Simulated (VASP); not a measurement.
# RuF2 in VASP: notebook

Aim: see how the results for RuF2 move with the level of theory and the settings. Levels: PBE, r2SCAN. Tasks: relaxation of cell and atoms.

Everything below comes from runs of VASP 6.6.1. Logs are shortened: lines on timing, memory, paths and dates and some standing lists are left out, and cuts for length are marked.

## 1. The cell of the first run

The cell holds a slab with vacuum, 3 atoms: a = 2.541 Å, b = 2.541 Å, c = 18.000 Å, α = 90.00°, β = 90.00°, γ = 120.00°.

## 2. Relaxation of cell and atoms, PBE

INCAR reads:

```
PREC = Accurate
ENCUT = 700
EDIFF = 1E-7
ISMEAR = -1
SIGMA = 0.02
LREAL = False
LASPH = True
NELM = 120
ALGO = Normal
ISIF = 3
LWAVE = False
LCHARG = False
LDIPOL = True
IDIPOL = 3
DIPOL = 0.5 0.5 0.500
GGA = PE
IBRION = 2
NSW = 80
EDIFFG = -0.005
GGA_COMPAT = False
NELMIN = 4
NELMDL = -8
LATTICE_CONSTRAINTS = .TRUE. .TRUE. .FALSE.
```

KPOINTS reads:

```
Automatic mesh
0
Gamma
  12 12 1
```

POSCAR reads:

```
RuF2
1.0
    2.5408712200      0.0000000000      0.0000000000
   -1.2704356100      2.2004590243      0.0000000000
    0.0000000000      0.0000000000     18.0000000000
Ru F
1 2
Direct
    0.3333333333      0.6666666667      0.5000000000
    0.6666666667      0.3333333333      0.5689125178
    0.6666666667      0.3333333333      0.4310874822
```

Potentials or basis: VASP PAW PBE potentials, release 64 (Ru_pv, F).

Run with:

```sh
> cat potpaw_PBE.64/Ru_pv/POTCAR potpaw_PBE.64/F/POTCAR > POTCAR
> mpirun -np 1 vasp_std > vasp.out
```

OUTCAR:

```text
PREC = Accurate
   ENCUT = 700
   EDIFF = 1E-7
   ISMEAR = -1
   LREAL = False
   LASPH = True
   NELM = 120
   ISIF = 3
   GGA = PE
   IBRION = 2
   NSW = 80
   EDIFFG = -0.005
   NELMIN = 4
   NELMDL = -8

 ion  position               nearest neighbor table
   1  0.333  0.667  0.500-   2 1.92   3 1.92   2 1.92   3 1.92   2 1.92   3 1.92
   2  0.667  0.333  0.569-   1 1.92   1 1.92   1 1.92
   3  0.667  0.333  0.431-   1 1.92   1 1.92   1 1.92

  LATTYP: Found a hexagonal cell.
 ALAT       =     2.5408712200
 C/A-ratio  =     7.0841842980

  Lattice vectors:

 A1 = (   2.5408712200,   0.0000000000,   0.0000000000)
 A2 = (  -1.2704356100,   2.2004590243,   0.0000000000)
 A3 = (   0.0000000000,   0.0000000000,  18.0000000000)

Analysis of symmetry for initial positions (statically):
=====================================================================
 Subroutine PRICEL returns:
 Original cell was already a primitive cell.

 Routine SETGRP: Setting up the symmetry group for a
 hexagonal supercell.

 Subroutine GETGRP returns: Found 12 space group operations
 (whereof 12 operations were pure point group operations)
 out of a pool of 24 trial point group operations.

The static configuration has the point symmetry D_3h.

Analysis of symmetry for dynamics (positions and initial velocities):
=====================================================================
 Subroutine PRICEL returns:
 Original cell was already a primitive cell.

 Routine SETGRP: Setting up the symmetry group for a
 hexagonal supercell.

 Subroutine GETGRP returns: Found 12 space group operations
 (whereof 12 operations were pure point group operations)
 out of a pool of 24 trial point group operations.

The dynamic configuration has the point symmetry D_3h.

 Subroutine INISYM returns: Found 12 space group operations
 (whereof 12 operations are pure point group operations),
 and found     1 'primitive' translations

----------------------------------------------------------------------------------------

                                     Primitive cell

  volume of cell :     100.6395

  direct lattice vectors                    reciprocal lattice vectors
     2.540871220  0.000000000  0.000000000     0.393565794  0.227225317  0.000000000
    -1.270435610  2.200459024  0.000000000     0.000000000  0.454450635  0.000000000
     0.000000000  0.000000000 18.000000000     0.000000000  0.000000000  0.055555556

  length of vectors
     2.540871220  2.540871220 18.000000000     0.454450635  0.454450635  0.055555556

  position of ions in fractional coordinates (direct lattice)
     0.333333333  0.666666667  0.500000000
     0.666666667  0.333333333  0.568912518
     0.666666667  0.333333333  0.431087482

  ion indices of the primitive-cell ions
   primitive index   ion index
                 1           1
                 2           2
                 3           3

----------------------------------------------------------------------------------------

 KPOINTS: Automatic mesh

Automatic generation of k-mesh.
 Grid dimensions read from file:
 generate k-points for:   12   12    1

 Generating k-lattice:

  Cartesian coordinates                     Fractional coordinates (reciprocal lattice)
     0.032797150  0.018935443  0.000000000     0.083333333  0.000000000  0.000000000
     0.000000000  0.037870886  0.000000000     0.000000000  0.083333333  0.000000000
     0.000000000  0.000000000  0.055555556     0.000000000  0.000000000  1.000000000

  Length of vectors
     0.037870886  0.037870886  0.055555556

  Shift w.r.t. Gamma in fractional coordinates (k-lattice)
     0.000000000  0.000000000  0.000000000

 Subroutine IBZKPT returns following result:
 ===========================================

 Found     19 irreducible k-points:

 Following reciprocal coordinates:
            Coordinates               Weight
  0.000000  0.000000  0.000000      1.000000
  0.083333  0.000000  0.000000      6.000000
  0.166667  0.000000  0.000000      6.000000
  0.250000  0.000000  0.000000      6.000000
  0.333333  0.000000  0.000000      6.000000
  0.416667  0.000000  0.000000      6.000000
[... 11 lines left out ...]
  0.333333  0.250000  0.000000     12.000000
  0.333333  0.333333  0.000000      2.000000
   k-points           NKPTS =     19   k-points in BZ     NKDIM =     19   number of bands    NBANDS=     18
   number of dos      NEDOS =    301   number of ions     NIONS =      3
   total plane-waves  NPLWV =  92160
   dimension x,y,z NGX =    24 NGY =   24 NGZ =  160
   dimension x,y,z NGXF=    48 NGYF=   48 NGZF=  320
   ions per type =               1   2
   NGX,Y,Z   is equivalent  to a cutoff of  15.70, 15.70, 14.78 a.u.
   NGXF,Y,Z  is equivalent  to a cutoff of  31.41, 31.41, 29.55 a.u.
 SYSTEM =  unknown system
   PREC   = accura    normal or accurate (medium, high low for compatibility)
   ISTART =      0    job   : 0-new  1-cont  2-samecut
   ICHARG =      2    charge: 1-file 2-atom 10-const
   ISPIN  =      1    spin polarized calculation?
   LNONCOLLINEAR =      F non collinear calculations
   LSORBIT =      F    spin-orbit coupling
   LASPH  =      T    aspherical Exc in radial PAW
   ENCUT  =  700.0 eV  51.45 Ry    7.17 a.u.   5.48  5.48 38.83*2*pi/ulx,y,z
   NELM   =    120;   NELMIN=  4; NELMDL= -8     # of ELM steps
   EDIFF  = 0.1E-06   stopping-criterion for ELM
   LREAL  =      F    real-space projection
   EDIFFG = -.5E-02   stopping-criterion for IOM
   NSW    =     80    number of steps for IOM
   IBRION =      2    ionic relax: 0-MD 1-quasi-New 2-CG
   NFREE  =      1    steps in history (QN), initial steepest desc. (CG)
   ISIF   =      3    stress and relaxation
   ISYM   =      2    0-nonsym 1-usesym 2-fastsym
   POTIM  = 0.5000    time-step for ionic-motion
   TEBEG  =    0.0;   TEEND  =   0.0 temperature during run
   PSTRESS=    0.0 pullay stress
   NELECT =      28.0000    total number of electrons
   NUPDOWN=      -1.0000    fix difference up-down
   EMIN   =  10.00;   EMAX   =-10.00  energy-range for DOS
   EFERMI =   0.00;   METHOD = LEGACY
   ISMEAR =    -1;   SIGMA  =   0.02  broadening in eV -4-tet -1-fermi 0-gaus
   EFERMI_NEDOS =   21; number of points for ismear=-14 and -15
   IALGO  =     38    algorithm
   IMIX   =      4    mixing-type and parameters
     AMIX     =   0.40;   BMIX     =  1.00
     AMIX_MAG =   1.60;   BMIX_MAG =  1.00
  volume/ion in A,a.u.               =      33.55       226.38
  Fermi-wavevector in a.u.,A,eV,Ry     =   1.068738  2.019622 15.540595  1.142201
  Thomas-Fermi vector in A             =   2.204396
   LORBIT       =      0    0 simple, 1 ext, 2 COOP (PROOUT), +10 PAW based schemes
   GGA     = PE    functional components
   LHFCALC =     F    Hartree Fock is set to
   AEXX    =    0.0000 exact exchange contribution
   IVDW    =     0    specifies the selected vdW correction
   LEPSILON=     F    determine dielectric tensor
   LRPA    =     F    only Hartree local field effects (RPA)
 conjugate gradient relaxation of ions
 non-spin polarized calculation
  energy-cutoff  :      700.00
  volume of cell :      100.64
 maximum number of plane-waves:      4337
 NGX is ok and might be reduce to    24
   NGX = 11   NGY = 11   NGZ = 77

--------------------------------------- Ionic step        1  -------------------------------------------

 number of electron      27.9999992 magnetization

 Free energy of the ion-electron system (eV)
  ---------------------------------------------------
  ext. energy  EPLUGINS =         0.00000000
  ---------------------------------------------------
  free energy    TOTEN  =       -10.12221756 eV

  energy without entropy =      -10.11489249  energy(sigma->0) =      -10.11855502

------------------------ aborting loop because EDIFF is reached ----------------------------------------

  FORCE on cell =-STRESS in cart. coord.  units (eV):
  Direction    XX          YY          ZZ          XY          YZ          ZX
  --------------------------------------------------------------------------------------
  -------------------------------------------------------------------------------------
  Total       22.2746298     22.2746298     24.2881248     -0.0000000     -0.0000000      0.0000000
  in kB      354.6113505    354.6113505    386.6661222     -0.0000000     -0.0000000      0.0000000
  external PRESSURE =     365.2962744 kB  Pullay stress =       0.0000000 kB
[... 92 lines left out ...]
  FREE ENERGIE OF THE ION-ELECTRON SYSTEM (eV)
  ---------------------------------------------------
  free  energy   TOTEN  =       -14.1400221810 eV

  energy  without entropy=      -14.1297387497  energy(sigma->0) =      -14.13488047

 dipolmoment           0.000000      0.000000     -0.000000 electrons x Angstroem

[... ionic steps 4 to 12 ...]

--------------------------------------- Ionic step       13  -------------------------------------------

 number of electron      27.9999998 magnetization

------------------------ aborting loop because EDIFF is reached ----------------------------------------
[... 69 lines left out ...]
--------------------------------------- Ionic step       15  -------------------------------------------

 number of electron      28.0000000 magnetization

 dipolmoment           0.000000      0.000000      0.000000 electrons x Angstroem

 Free energy of the ion-electron system (eV)
  ---------------------------------------------------
  ext. energy  EPLUGINS =         0.00000000
  ---------------------------------------------------
  free energy    TOTEN  =       -14.35909314 eV

  energy without entropy =      -14.35661073  energy(sigma->0) =      -14.35785194

 E-fermi :  -4.1436     XC(G=0):  -4.0448

 val. band max:       -4.1615559232   @ k =   0.0833   0.0833   0.0000
 cond. band min:      -4.0451254029   @ k =   0.0833   0.0000   0.0000
 fundamental gap:      0.1164305203
 Fermi energy:        -4.1436314360

 k-point     1 :       0.0000    0.0000    0.0000
  band No.  band energies     occupation
      1     -47.8661      2.00000
      2     -47.3035      2.00000
      3     -47.3035      2.00000
      4     -27.3925      2.00000
      5     -27.1490      2.00000
      6     -11.2979      2.00000
[... 388 lines left out ...]
     17       6.0357      0.00000
     18       6.6836      0.00000

------------------------ aborting loop because EDIFF is reached ----------------------------------------

 vacuum level on the upper side and lower side of the slab       (xc-potential included)        -0.090        -0.090

  FORCE on cell =-STRESS in cart. coord.  units (eV):
  Direction    XX          YY          ZZ          XY          YZ          ZX
  --------------------------------------------------------------------------------------
  -------------------------------------------------------------------------------------
  Total        0.0048714      0.0048714     -0.1264872     -0.0000000     -0.0000000      0.0000000
  in kB        0.0703988      0.0703988     -1.8279310     -0.0000000     -0.0000000      0.0000000
  external PRESSURE =      -0.5623778 kB  Pullay stress =       0.0000000 kB
[... 18 lines left out ...]
  FREE ENERGIE OF THE ION-ELECTRON SYSTEM (eV)
  ---------------------------------------------------
  free  energy   TOTEN  =       -14.3590931408 eV

  energy  without entropy=      -14.3566107333  energy(sigma->0) =      -14.35785194

 reached required accuracy - stopping structural energy minimisation

 vacuum level on the upper side and lower side of the slab         3.863         3.863
```

It took 8.1 min on 1 thread of AMD EPYC 9R45 (Zen 5), shared host; peak memory 0.3 GiB.

What came out:

```
Free energy                           : -14.3591 eV
Relaxed cell                          : a = 2.667 Å, b = 2.667 Å, c = 18.000 Å, α = 90.00°, β = 90.00°, γ = 120.00°
Space group after relaxing (to 0.1 Å) : P-6m2 (No. 187)
Energy gained by relaxing             : 1412.3 meV/atom
Ionic steps                           : 15
Band gap on the k mesh                : zero (bands 14 and 15 overlap by 0.60 eV)
```

The path:
```csv
step,energy change (eV),largest force (eV/Å),pressure (GPa),volume (Å³)
1,0.0000,9.8426,36.53,100.64
2,-1.2757,2.4143,-7.82,185.65
3,-4.0178,0.0113,-1.14,134.93
4,-4.0285,0.1877,-0.60,133.54
5,-4.0317,0.3842,0.01,132.09
6,-4.0313,0.2915,-0.28,132.76
7,-4.0499,0.2596,-0.26,130.94
8,-4.0948,0.1994,-0.19,125.55
9,-4.2061,0.3461,-0.05,115.11
10,-3.6389,1.1828,4.93,95.58
11,-4.2299,0.2170,0.09,112.51
12,-4.2354,0.0342,0.33,109.87
13,-4.2362,0.0857,0.25,110.56
14,-4.2315,0.2360,-0.89,111.73
15,-4.2369,0.0012,-0.06,110.87
```

Final structure:
```cif
data_structure
_symmetry_space_group_name_H-M 'P 1'
_symmetry_Int_Tables_number 1
_cell_length_a 2.6668
_cell_length_b 2.6668
_cell_length_c 18.0000
_cell_angle_alpha 90.000
_cell_angle_beta 90.000
_cell_angle_gamma 120.000
_cell_volume 110.87
loop_
_atom_site_label
_atom_site_type_symbol
_atom_site_fract_x
_atom_site_fract_y
_atom_site_fract_z
_atom_site_occupancy
Ru1 Ru 0.33333 0.66667 0.50000 1
F1 F 0.66667 0.33333 0.59192 1
F2 F 0.66667 0.33333 0.40808 1
```

Levels at points of the mesh, in eV from the Fermi level:
| k point | band 12 | band 13 | band 14 | band 15 | band 16 | band 17 |
| --- | --- | --- | --- | --- | --- | --- |
| (0.00, 0.00, 0.00) | -3.11 | -1.50 | -1.50 | 0.21 | 0.21 | 2.61 |
| (0.50, 0.00, 0.00) | -3.27 | -0.23 | 0.42 | 0.68 | 1.36 | 6.15 |

Caveat: the relaxation moved the vacuum too, so the length across it says nothing of the material.

## 3. Relaxation of cell and atoms, r2SCAN

This run uses another cell than the first one.

POSCAR reads:

```
RuF2
1.0
    2.6700257985      0.0000000000      0.0000000000
   -1.3350128993      2.3123101703      0.0000000000
    0.0000000000      0.0000000000     28.7617012816
Ru F
1 2
Direct
    0.3333333333      0.6666666667      0.3129161211
    0.6666666667      0.3333333333      0.3703153931
    0.6666666667      0.3333333333      0.2555168491
```

INCAR.step1 reads:

```
SYSTEM = RuF2
ALGO = Normal
DIPOL = 0.5 0.5 0.313
EDIFF = 1E-5
EDIFFG = -0.005
ENCUT = 770
GGA = PE
GGA_COMPAT = .False.
IBRION = 2
IDIPOL = 3
ISIF = 3
ISMEAR = -1
LASPH = .True.
LATTICE_CONSTRAINTS = .TRUE. .TRUE. .FALSE.
LCHARG = .False.
LDIPOL = .True.
LREAL = .False.
LWAVE = .True.
NELM = 120
NELMDL = -8
NELMIN = 4
NSW = 100
PREC = Accurate
SIGMA = 0.02
```

INCAR.step2 reads:

```
SYSTEM = RuF2
ALGO = Normal
DIPOL = 0.5 0.5 0.313
EDIFF = 1E-7
EDIFFG = -0.005
ENCUT = 770
GGA_COMPAT = .False.
IBRION = 2
IDIPOL = 3
ISIF = 3
ISMEAR = -1
ISTART = 1
LASPH = .True.
LATTICE_CONSTRAINTS = .TRUE. .TRUE. .FALSE.
LCHARG = .False.
LDIPOL = .True.
LMIXTAU = .True.
LREAL = .False.
LWAVE = .False.
METAGGA = R2SCAN
NELM = 120
NELMIN = 4
NSW = 80
PREC = Accurate
SIGMA = 0.02
```

KPOINTS reads:

```
k-points
0
Gamma
  12 12 1
  0 0 0
```

Potentials or basis: VASP PAW PBE potentials, release 64 (Ru_pv, F).

Run with:

```sh
> cat potpaw_PBE.64/Ru_pv/POTCAR potpaw_PBE.64/F/POTCAR > POTCAR
> cp INCAR.step1 INCAR
> mpirun -np 1 vasp_std > vasp.out
> cp INCAR.step2 INCAR
> mpirun -np 1 vasp_std > vasp.out
```

Wall time 53 min (1 thread of AMD EPYC 9R45 (Zen 5), shared host); peak memory 0.52 GiB.

It converged, with:

| Item | Value |
| --- | --- |
| Free energy | -33.3784 eV |
| Relaxed cell | a = 2.642 Å, b = 2.642 Å, c = 28.762 Å, α = 90.00°, β = 90.00°, γ = 120.00° |
| Space group after relaxing (to 0.1 Å) | P-6m2 (No. 187) |
| Energy gained by relaxing | 5.0 meV/atom |
| Ionic steps | 9 |
| Band gap on the k mesh | zero (bands 14 and 15 overlap by 0.62 eV) |

Forces on the atoms (eV/Å):
```
Ru   0.000  0.000  0.000
F    0.000  0.000  0.003
F    0.000  0.000 -0.003
```

The path:
| step | energy change (eV) | largest force (eV/Å) | pressure (GPa) | volume (Å³) |
| --- | --- | --- | --- | --- |
| 1 | 0.0000 | 0.3230 | -0.95 | 177.57 |
| 2 | -0.0112 | 0.1296 | 0.47 | 171.80 |
| 3 | -0.0149 | 0.0240 | -0.03 | 173.67 |
| 4 | -0.0149 | 0.0303 | -0.05 | 173.75 |
| 5 | -0.0150 | 0.0187 | -0.04 | 173.86 |
| 6 | -0.0150 | 0.0108 | -0.04 | 173.93 |
| 7 | -0.0150 | 0.0051 | -0.03 | 174.08 |
| 8 | -0.0149 | 0.0057 | -0.03 | 173.98 |
| 9 | -0.0150 | 0.0030 | -0.01 | 173.86 |

Final structure:
```
CELL_PARAMETERS angstrom
2.64196 0.00000 0.00000
-1.32098 2.28801 0.00000
0.00000 0.00000 28.76170
ATOMIC_POSITIONS crystal
Ru 0.33333 0.66667 0.31292
F 0.66667 0.33333 0.36987
F 0.66667 0.33333 0.25596
```

Levels at points of the mesh, in eV from the Fermi level:
```csv
k point,band 12,band 13,band 14,band 15,band 16,band 17
"(0.00, 0.00, 0.00)",-3.45,-1.73,-1.73,0.21,0.21,3.14
"(0.50, 0.00, 0.00)",-3.60,-0.24,0.43,0.70,1.38,6.73
```

Caveat: the relaxation moved the vacuum too, so the length across it says nothing of the material; the PAW data sets were made with another functional, which shifts forces and pressure a little.

The gap in the log of VASP goes by the Fermi energy; the results here count the filled bands.